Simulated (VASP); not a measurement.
A run of VASP 6.6.1:

Contents of INCAR:

```
SYSTEM = Ba3InBP2
PREC = Accurate
ENCUT = 500
EDIFF = 1E-6
ISMEAR = 0
SIGMA = 0.1
LREAL = .FALSE.
LASPH = .TRUE.
NELM = 120
ALGO = Normal
ISIF = 2
LWAVE = .FALSE.
LCHARG = .FALSE.
GGA = PE
NBANDS = 37
GGA_COMPAT = .FALSE.
```

The input KPOINTS:

```
regular mesh
0
G
  3 3 3
  0 0 0
```

Contents of POSCAR:

```
Ba3InBP2
1.0
    4.1446624029      2.3929219540      4.1975922854
   -4.1446624029      2.3929219540      4.1975922854
    0.0000000000     -4.7858439080      4.1975922854
Ba In B P
3 1 1 2
Direct
    0.1422846137      0.8577153863      0.5000000000
    0.5000000000      0.1422846137      0.8577153863
    0.8577153863      0.5000000000      0.1422846137
    0.0000000000      0.0000000000      0.0000000000
    0.5000000000      0.5000000000      0.5000000000
    0.6411039630      0.6411039630      0.6411039630
    0.3588960370      0.3588960370      0.3588960370
```

Potentials or basis: VASP PAW PBE potentials, release 64 (Ba_sv, In_d, B, P).

Run with:

```bash
$ cat potpaw_PBE.64/Ba_sv/POTCAR potpaw_PBE.64/In_d/POTCAR potpaw_PBE.64/B/POTCAR potpaw_PBE.64/P/POTCAR > POTCAR
$ mpirun -np 1 vasp_std > vasp.out
```

Hardware: 1 thread of Intel Xeon 8481C, on a shared host.

Question: Estimate the wall time of this run.

Answer: Run time: 2.6 min on 1 thread of Intel Xeon 8481C, with other jobs on the host, peak memory 0.35 GiB. Counts: scf iterations 16, k points 6.
